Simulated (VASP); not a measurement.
# PtSe2 in VASP: further runs

The runs below take PtSe2 through single point, with PBE+D3(BJ).

All numbers are computed with VASP 6.6.1; they aren't measurements. Logs are shortened: lines on timing, memory, paths and dates and some standing lists are left out, and cuts for length are marked.

## 1. The cell of the first run

The cell holds a slab with vacuum, 3 atoms: a = 3.318 Å, b = 3.318 Å, c = 32.000 Å, α = 90.00°, β = 90.00°, γ = 120.00°.

## 2. Single point, PBE+D3(BJ)

The input, INCAR:

```
SYSTEM = PtSe2
PREC = Accurate
ENCUT = 400
EDIFF = 1E-6
ISMEAR = 0
SIGMA = 0.1
LREAL = .FALSE.
LASPH = .TRUE.
NELM = 120
ALGO = Normal
ISIF = 2
LWAVE = .FALSE.
LCHARG = .FALSE.
LDIPOL = .TRUE.
IDIPOL = 3
DIPOL = 0.5 0.5 0.500
GGA = PE
IVDW = 12
NBANDS = 18
GGA_COMPAT = .FALSE.
NELMDL = -8
```

The input, KPOINTS:

```
regular mesh
0
G
  6 6 1
  0 0 0
```

The input, POSCAR:

```
PtSe2
1.0
    3.3175241600      0.0000000000      0.0000000000
   -1.6587620800      2.8730602002      0.0000000000
    0.0000000000      0.0000000000     32.0000000000
Pt Se
1 2
Direct
    0.0000000000      0.0000000000      0.5000000000
    0.3333333333      0.6666666667      0.5486650622
    0.3333333333      0.6666666667      0.4513349378
```

Potentials or basis: VASP PAW PBE potentials, release 64 (Pt, Se).

Started as:

```sh
> cat potpaw_PBE.64/Pt/POTCAR potpaw_PBE.64/Se/POTCAR > POTCAR
> mpirun -np 1 vasp_std > vasp.out
```

OUTCAR:

```text
SYSTEM = PtSe2
   PREC = Accurate
   ENCUT = 400
   EDIFF = 1E-6
   ISMEAR = 0
   LREAL = .FALSE.
   LASPH = .TRUE.
   NELM = 120
   ISIF = 2
   GGA = PE
   IVDW = 12
   NELMDL = -8
 IVDW          = 12

 ion  position               nearest neighbor table
   1  0.000  0.000  0.500-   2 2.47   3 2.47   2 2.47   3 2.47   2 2.47   3 2.47
   2  0.333  0.667  0.549-   1 2.47   1 2.47   1 2.47
   3  0.333  0.667  0.451-   1 2.47   1 2.47   1 2.47

  LATTYP: Found a hexagonal cell.
 ALAT       =     3.3175241600
 C/A-ratio  =     9.6457473877

  Lattice vectors:

 A1 = (   3.3175241600,   0.0000000000,   0.0000000000)
 A2 = (  -1.6587620800,   2.8730602002,   0.0000000000)
 A3 = (   0.0000000000,   0.0000000000,  32.0000000000)

Analysis of symmetry for initial positions (statically):
=====================================================================
 Subroutine PRICEL returns:
 Original cell was already a primitive cell.

 Routine SETGRP: Setting up the symmetry group for a
 hexagonal supercell.

 Subroutine GETGRP returns: Found 12 space group operations
 (whereof 12 operations were pure point group operations)
 out of a pool of 24 trial point group operations.

The static configuration has the point symmetry D_3h.

Analysis of symmetry for dynamics (positions and initial velocities):
=====================================================================
 Subroutine PRICEL returns:
 Original cell was already a primitive cell.

 Routine SETGRP: Setting up the symmetry group for a
 hexagonal supercell.

 Subroutine GETGRP returns: Found 12 space group operations
 (whereof 12 operations were pure point group operations)
 out of a pool of 24 trial point group operations.

The dynamic configuration has the point symmetry D_3h.

 Subroutine INISYM returns: Found 12 space group operations
 (whereof 12 operations are pure point group operations),
 and found     1 'primitive' translations

----------------------------------------------------------------------------------------

                                     Primitive cell

  volume of cell :     305.0063

  direct lattice vectors                    reciprocal lattice vectors
     3.317524160  0.000000000  0.000000000     0.301429606  0.174030464  0.000000000
    -1.658762080  2.873060200  0.000000000     0.000000000  0.348060928  0.000000000
     0.000000000  0.000000000 32.000000000     0.000000000  0.000000000  0.031250000

  length of vectors
     3.317524160  3.317524160 32.000000000     0.348060928  0.348060928  0.031250000

  position of ions in fractional coordinates (direct lattice)
     0.000000000  0.000000000  0.500000000
     0.333333333  0.666666667  0.548665062
     0.333333333  0.666666667  0.451334938

  ion indices of the primitive-cell ions
   primitive index   ion index
                 1           1
                 2           2
                 3           3

----------------------------------------------------------------------------------------

 KPOINTS: regular mesh

Automatic generation of k-mesh.
 Grid dimensions read from file:
 generate k-points for:    6    6    1

 Generating k-lattice:

  Cartesian coordinates                     Fractional coordinates (reciprocal lattice)
     0.050238268  0.029005077  0.000000000     0.166666667  0.000000000  0.000000000
     0.000000000  0.058010155  0.000000000     0.000000000  0.166666667  0.000000000
     0.000000000  0.000000000  0.031250000     0.000000000  0.000000000  1.000000000

  Length of vectors
     0.058010155  0.058010155  0.031250000

  Shift w.r.t. Gamma in fractional coordinates (k-lattice)
     0.000000000  0.000000000  0.000000000

 Subroutine IBZKPT returns following result:
 ===========================================

 Found      7 irreducible k-points:

 Following reciprocal coordinates:
            Coordinates               Weight
  0.000000  0.000000  0.000000      1.000000
  0.166667 -0.000000  0.000000      6.000000
  0.333333 -0.000000  0.000000      6.000000
  0.500000 -0.000000  0.000000      3.000000
  0.166667  0.166667  0.000000      6.000000
  0.333333  0.166667  0.000000     12.000000
  0.333333  0.333333  0.000000      2.000000
   k-points           NKPTS =      7   k-points in BZ     NKDIM =      7   number of bands    NBANDS=     18
   number of dos      NEDOS =    301   number of ions     NIONS =      3
   total plane-waves  NPLWV = 120960
   dimension x,y,z NGX =    24 NGY =   24 NGZ =  210
   dimension x,y,z NGXF=    48 NGYF=   48 NGZF=  420
   ions per type =               1   2
   NGX,Y,Z   is equivalent  to a cutoff of  12.03, 12.03, 10.91 a.u.
   NGXF,Y,Z  is equivalent  to a cutoff of  24.05, 24.05, 21.82 a.u.
 SYSTEM =  PtSe2
   PREC   = accura    normal or accurate (medium, high low for compatibility)
   ISTART =      0    job   : 0-new  1-cont  2-samecut
   ICHARG =      2    charge: 1-file 2-atom 10-const
   ISPIN  =      1    spin polarized calculation?
   LNONCOLLINEAR =      F non collinear calculations
   LSORBIT =      F    spin-orbit coupling
   LASPH  =      T    aspherical Exc in radial PAW
   ENCUT  =  400.0 eV  29.40 Ry    5.42 a.u.   5.41  5.41 52.18*2*pi/ulx,y,z
   NELM   =    120;   NELMIN=  2; NELMDL= -8     # of ELM steps
   EDIFF  = 0.1E-05   stopping-criterion for ELM
   LREAL  =      F    real-space projection
   EDIFFG = 0.1E-04   stopping-criterion for IOM
   NSW    =      0    number of steps for IOM
   IBRION =     -1    ionic relax: 0-MD 1-quasi-New 2-CG
   NFREE  =      0    steps in history (QN), initial steepest desc. (CG)
   ISIF   =      2    stress and relaxation
   ISYM   =      2    0-nonsym 1-usesym 2-fastsym
   POTIM  = 0.5000    time-step for ionic-motion
   TEBEG  =    0.0;   TEEND  =   0.0 temperature during run
   PSTRESS=    0.0 pullay stress
   NELECT =      22.0000    total number of electrons
   NUPDOWN=      -1.0000    fix difference up-down
   EMIN   =  10.00;   EMAX   =-10.00  energy-range for DOS
   EFERMI =   0.00;   METHOD = LEGACY
   ISMEAR =     0;   SIGMA  =   0.10  broadening in eV -4-tet -1-fermi 0-gaus
   EFERMI_NEDOS =   21; number of points for ismear=-14 and -15
   IALGO  =     38    algorithm
   IMIX   =      4    mixing-type and parameters
     AMIX     =   0.40;   BMIX     =  1.00
     AMIX_MAG =   1.60;   BMIX_MAG =  1.00
  volume/ion in A,a.u.               =     101.67       686.09
  Fermi-wavevector in a.u.,A,eV,Ry     =   0.681469  1.287790  6.318546  0.464400
  Thomas-Fermi vector in A             =   1.760261
   LORBIT       =      0    0 simple, 1 ext, 2 COOP (PROOUT), +10 PAW based schemes
   GGA     = PE    functional components
   LHFCALC =     F    Hartree Fock is set to
   AEXX    =    0.0000 exact exchange contribution
   IVDW    =    12    specifies the selected vdW correction
   LEPSILON=     F    determine dielectric tensor
   LRPA    =     F    only Hartree local field effects (RPA)
 non-spin polarized calculation
 Gauss-broadening in eV      SIGMA  =   0.10
  energy-cutoff  :      400.00
  volume of cell :      305.01
 maximum number of plane-waves:      5673
 NGX is ok and might be reduce to    24
   NGX = 11   NGY = 11   NGZ =105

 dipolmoment           0.000000      0.000000      0.000000 electrons x Angstroem

 number of electron      22.0000000 magnetization

 dipolmoment           0.000000      0.000000     -0.000000 electrons x Angstroem

 Free energy of the ion-electron system (eV)
  ---------------------------------------------------
  ext. energy  EPLUGINS =         0.00000000
  ---------------------------------------------------
  free energy    TOTEN  =       -12.42807949 eV

  energy without entropy =      -12.40794773  energy(sigma->0) =      -12.41801361

 E-fermi :  -2.4102     XC(G=0):  -2.4812

 val. band max:       -2.4118376406   @ k =   0.1667  -0.0000   0.0000
 cond. band min:      -2.3760533366   @ k =   0.3333   0.3333   0.0000
 fundamental gap:      0.0357843040
 Fermi energy:        -2.4102467523

 k-point     1 :       0.0000    0.0000    0.0000
  band No.  band energies     occupation
      1     -18.3938      2.00000
      2     -16.8568      2.00000
      3      -9.8674      2.00000
      4      -7.6067      2.00000
      5      -7.6067      2.00000
      6      -7.0707      2.00000
      7      -7.0707      2.00000
      8      -5.6685      2.00000
      9      -5.0827      2.00000
     10      -1.2698      0.00000
     11      -1.2698      0.00000
     12      -1.0234      0.00000
     13      -1.0234      0.00000
     14       0.9781      0.00000
     15       1.7752      0.00000
     16       2.1257      0.00000
     17       2.3454      0.00000
     18       2.5636      0.00000

 k-point     2 :       0.1667   -0.0000    0.0000
  band No.  band energies     occupation
      1     -18.0176      2.00000
      2     -16.6565      2.00000
      3      -9.4660      2.00000
      4      -8.0958      2.00000
      5      -7.5930      2.00000
      6      -7.3647      2.00000
      7      -7.2467      2.00000
      8      -5.9121      2.00000
      9      -4.5895      2.00000
     10      -2.4514      1.43921
     11      -2.4118      1.01795
     12      -1.7252      0.00000
     13      -1.0546      0.00000
     14       1.8315      0.00000
     15       2.2735      0.00000
     16       2.7350      0.00000
     17       3.0663      0.00000
     18       3.0952      0.00000

 k-point     3 :       0.3333   -0.0000    0.0000
  band No.  band energies     occupation
      1     -17.1072      2.00000
      2     -16.1958      2.00000
      3      -9.5197      2.00000
      4      -8.3693      2.00000
      5      -8.3194      2.00000
      6      -7.8688      2.00000
      7      -6.3641      2.00000
      8      -6.3203      2.00000
      9      -5.3850      2.00000
     10      -3.5918      2.00000
     11      -3.0031      2.00000
     12      -1.9160      0.00000
     13      -0.7585      0.00000
     14       1.8137      0.00000
     15       3.1204      0.00000
     16       3.5874      0.00000
     17       4.2272      0.00000
     18       4.3369      0.00000

 k-point     4 :       0.5000   -0.0000    0.0000
  band No.  band energies     occupation
      1     -16.5172      2.00000
      2     -15.9237      2.00000
      3     -10.1555      2.00000
      4      -8.7862      2.00000
      5      -8.3918      2.00000
      6      -8.0904      2.00000
      7      -5.9374      2.00000
      8      -5.6206      2.00000
      9      -5.5679      2.00000
     10      -4.1931      2.00000
     11      -3.8230      2.00000
     12      -1.1170      0.00000
     13      -0.6611      0.00000
     14       0.2747      0.00000
     15       3.5664      0.00000
     16       3.7583      0.00000
     17       4.5839      0.00000
     18       5.6315      0.00000

 k-point     5 :       0.1667    0.1667    0.0000
  band No.  band energies     occupation
      1     -17.3652      2.00000
      2     -16.3193      2.00000
      3      -9.1679      2.00000
      4      -8.3950      2.00000
      5      -8.2001      2.00000
      6      -7.7892      2.00000
      7      -6.8166      2.00000
      8      -6.2622      2.00000
      9      -4.7393      2.00000
     10      -3.2070      2.00000
     11      -3.1521      2.00000
     12      -2.6996      1.99996
     13      -0.9106      0.00000
     14       2.8424      0.00000
     15       3.2015      0.00000
     16       3.3214      0.00000
     17       3.7600      0.00000
     18       4.0491      0.00000

 k-point     6 :       0.3333    0.1667    0.0000
  band No.  band energies     occupation
      1     -16.5462      2.00000
      2     -15.9190      2.00000
      3      -9.7158      2.00000
      4      -9.1168      2.00000
      5      -8.1714      2.00000
      6      -7.6378      2.00000
      7      -6.7782      2.00000
      8      -5.7935      2.00000
      9      -5.7662      2.00000
     10      -4.5299      2.00000
     11      -3.3126      2.00000
     12      -1.9528      0.00000
     13      -0.9141      0.00000
     14       1.3805      0.00000
     15       4.3538      0.00000
     16       4.5530      0.00000
     17       4.6719      0.00000
     18       5.7456      0.00000

 k-point     7 :       0.3333    0.3333    0.0000
  band No.  band energies     occupation
      1     -16.2427      2.00000
      2     -15.7608      2.00000
      3      -9.5948      2.00000
      4      -9.3585      2.00000
      5      -8.0375      2.00000
      6      -7.7555      2.00000
      7      -6.7698      2.00000
      8      -6.6274      2.00000
      9      -5.6134      2.00000
     10      -5.2175      2.00000
     11      -2.7044      1.99997
     12      -2.3761      0.62869
     13      -0.7703      0.00000
     14       1.8509      0.00000
     15       2.2735      0.00000
     16       5.5036      0.00000
     17       6.3246      0.00000
     18       6.5141      0.00000

------------------------ aborting loop because EDIFF is reached ----------------------------------------

 vacuum level on the upper side and lower side of the slab       (xc-potential included)        -0.138        -0.138

 Edisp (eV)   -1.07321

 E8    (eV) :    -0.4896

  FORCE on cell =-STRESS in cart. coord.  units (eV):
  Direction    XX          YY          ZZ          XY          YZ          ZX
  --------------------------------------------------------------------------------------
  -------------------------------------------------------------------------------------
  Total       6.23124     6.23124     4.49213     0.00000    -0.00000    -0.00000
  in kB      32.73226    32.73226    23.59688     0.00000    -0.00000    -0.00000
  external pressure =       29.69 kB  Pullay stress =        0.00 kB

 VOLUME and BASIS-vectors are now :
 -----------------------------------------------------------------------------
  energy-cutoff  :      400.00
  volume of cell :      305.01
      direct lattice vectors                 reciprocal lattice vectors
     3.317524160  0.000000000  0.000000000     0.301429606  0.174030464  0.000000000
    -1.658762080  2.873060200  0.000000000     0.000000000  0.348060928  0.000000000
     0.000000000  0.000000000 32.000000000     0.000000000  0.000000000  0.031250000

 POSITION                                       TOTAL-FORCE (eV/Angst)
 -----------------------------------------------------------------------------------
      0.00000      0.00000     16.00000         0.000000      0.000000     -0.000000
     -0.00000      1.91537     17.55728         0.000000     -0.000000      1.452155
     -0.00000      1.91537     14.44272        -0.000000      0.000000     -1.452155
 -----------------------------------------------------------------------------------
    total drift:                                0.000000     -0.000000     -0.000000

  FREE ENERGIE OF THE ION-ELECTRON SYSTEM (eV)
  ---------------------------------------------------
  free  energy   TOTEN  =       -13.5012913890 eV

  energy  without entropy=      -13.4811596272  energy(sigma->0) =      -13.49122551

 vacuum level on the upper side and lower side of the slab         2.155         2.155
```

It took 95 s on 1 thread of Intel Xeon 8481C, shared host; peak memory 0.33 GiB.

What came out:

```yaml
Free_energy: -13.5013 eV
Largest_force: 1.452 eV/Å
Band_gap_on_the_k_mesh: zero (bands 11 and 12 overlap by 1.43 eV)
Dispersion_energy_per_atom: -0.358 eV
```

Forces in eV/Å, atoms in the order of the input:
```
Pt   0.000  0.000  0.000
Se   0.000  0.000  1.452
Se   0.000  0.000 -1.452
```

Levels at points of the mesh, in eV from the Fermi level:
| k point | band 7 | band 8 | band 9 | band 10 | band 11 | band 12 | band 13 | band 14 | band 15 | band 16 |
| --- | --- | --- | --- | --- | --- | --- | --- | --- | --- | --- |
| (0.00, 0.00, 0.00) | -4.66 | -3.26 | -2.67 | 1.14 | 1.14 | 1.39 | 1.39 | 3.39 | 4.19 | 4.54 |
| (0.50, 0.00, 0.00) | -3.53 | -3.21 | -3.16 | -1.78 | -1.41 | 1.29 | 1.75 | 2.68 | 5.98 | 6.17 |

Caveat: the k points lie up to 0.36 Å⁻¹ apart, too coarse for converged energies and pressures of a metal; spin-orbit coupling is left out, which moves the levels of the heavy elements.

## 3. Single point, PBE+D3(BJ)

This run uses another cell than the first one.

The input, INCAR:

```
ALGO     = Normal         # electronic algorithm
DIPOL    = 0.5 0.5 0.500
EDIFF    = 1E-6           # SCF threshold, eV
ENCUT    = 400            # plane-wave cutoff, eV
GGA      = PE             # functional
GGA_COMPAT= F            
IDIPOL   = 3            
ISIF     = 2              # what is computed and relaxed
ISMEAR   = 0              # smearing method
IVDW     = 12             # dispersion correction
LASPH    = T              # aspherical terms in the spheres
LCHARG   = T              # write CHGCAR
LDIPOL   = T            
LELF     = T              # ELF
LREAL    = F              # projectors in reciprocal space
LVACPOTAV= T            
LVHAR    = T            
LWAVE    = F              # write WAVECAR
NBANDS   = 18             # bands
NELM     = 120            # most SCF steps
NELMDL   = -8           
PREC     = Accurate       # precision mode
SIGMA    = 0.1            # smearing width, eV
```

The input, KPOINTS:

```
k-points
0
Gamma
  9 9 1
```

The input, POSCAR:

```
PtSe2
1.0
    3.5551523450      0.0000000000      0.0000000000
   -1.7775761725      3.0788522451      0.0000000000
    0.0000000000      0.0000000000     32.0000000000
Pt Se
1 2
Direct
    0.0000000000      0.0000000000      0.5000000000
    0.3333333333      0.6666666667      0.5474407616
    0.3333333333      0.6666666667      0.4525592384
```

Potentials or basis: VASP PAW PBE potentials, release 64 (Pt, Se).

Started as:

```sh
> cat potpaw_PBE.64/Pt/POTCAR potpaw_PBE.64/Se/POTCAR > POTCAR
> mpirun -np 1 vasp_std > vasp.out
```

Wall time 1.7 min (1 thread of Intel Xeon 8481C, shared host); peak memory 0.37 GiB.

Results (log left out):

```
Free energy                : -13.8469 eV
Largest force              : 0.004 eV/Å
Band gap on the k mesh     : zero (bands 11 and 12 overlap by 0.74 eV)
Dispersion energy per atom : -0.313 eV
```

Forces on the atoms (eV/Å):
```
Pt   0.000  0.000  0.000
Se   0.000  0.000 -0.004
Se   0.000  0.000  0.004
```

Levels at points of the mesh, in eV from the Fermi level:
```csv
k point,band 7,band 8,band 9,band 10,band 11,band 12,band 13,band 14,band 15,band 16
"(0.00, 0.00, 0.00)",-4.26,-2.67,-1.81,0.69,0.69,0.91,0.91,2.90,4.36,4.44
```

Caveat: spin-orbit coupling is left out, which moves the levels of the heavy elements.

(Continued in part 2 of 2.)

The gap in the log of VASP goes by the Fermi energy; the results here count the filled bands.